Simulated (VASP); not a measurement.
Set up this calculation in VASP 6.6.1, as the native input.

```
Task                   : single point
Functional             : LDA
Potentials or basis    : VASP PAW LDA potentials, release 64 (Al, N)
Cutoff                 : 600 eV
k mesh                 : 1 × 1 × 2, shifted
Occupations            : fermi-dirac, width 0.01 eV
Spin                   : no spin polarisation
Dipole correction      : no
Further INCAR settings : ALGO = Normal; EDIFF = 1e-06; NBANDS = 46
```

The structure of AlN lies in POSCAR:

```
AlN
1.0
    6.2604124010      0.0000000606      0.0000000000
   -3.1302062500      5.4216761488      0.0000000000
    0.0000000000      0.0000000000      5.0180581700
Al N
8 8
Direct
    0.3335503490      0.1664676804      0.5000246546
    0.3335503490      0.6664676804      0.5000246546
    0.8335503490      0.1664676804      0.5000246546
    0.8335503490      0.6664676804      0.5000246546
    0.1664676804      0.3335503490      0.0000246546
    0.1664676804      0.8335503490      0.0000246546
    0.6664676804      0.3335503490      0.0000246546
    0.6664676804      0.8335503490      0.0000246546
    0.3319623629      0.1680196077      0.8799753454
    0.1680196077      0.3319623629      0.3799753454
    0.3319623629      0.6680196077      0.8799753454
    0.1680196077      0.8319623629      0.3799753454
    0.8319623629      0.1680196077      0.8799753454
    0.6680196077      0.3319623629      0.3799753454
    0.8319623629      0.6680196077      0.8799753454
    0.6680196077      0.8319623629      0.3799753454
```

These files were run (other wordings do the same):

INCAR

```
ALGO = Normal
EDIFF = 1E-6
ENCUT = 600
GGA = CA
GGA_COMPAT = False
ISIF = 2
ISMEAR = -1
LASPH = True
LCHARG = True
LELF = True
LREAL = False
LVHAR = True
LWAVE = False
NBANDS = 46
NELM = 120
PREC = Accurate
SIGMA = 0.01
```

KPOINTS

```
Automatic mesh
0
Gamma
  1 1 2
  0.25 0.25 0.25
```

Potentials or basis: VASP PAW LDA potentials, release 64 (Al, N).

Command:

```sh
$ cat potpaw_LDA.64/Al/POTCAR potpaw_LDA.64/N/POTCAR > POTCAR
$ mpirun -np 1 vasp_std > vasp.out
```

It gave:

| Item | Value |
| --- | --- |
| Pressure | -8.1 GPa |
| Largest force | 0.204 eV/Å |
| Band gap on the k mesh | 5.59 eV |

Caveat: the k points lie up to 0.58 Å⁻¹ apart; a shifted mesh leaves out Γ, where band edges can lie.

It took 66 s on 1 thread of Intel Xeon 8481C (shared host), peak memory 0.26 GiB.
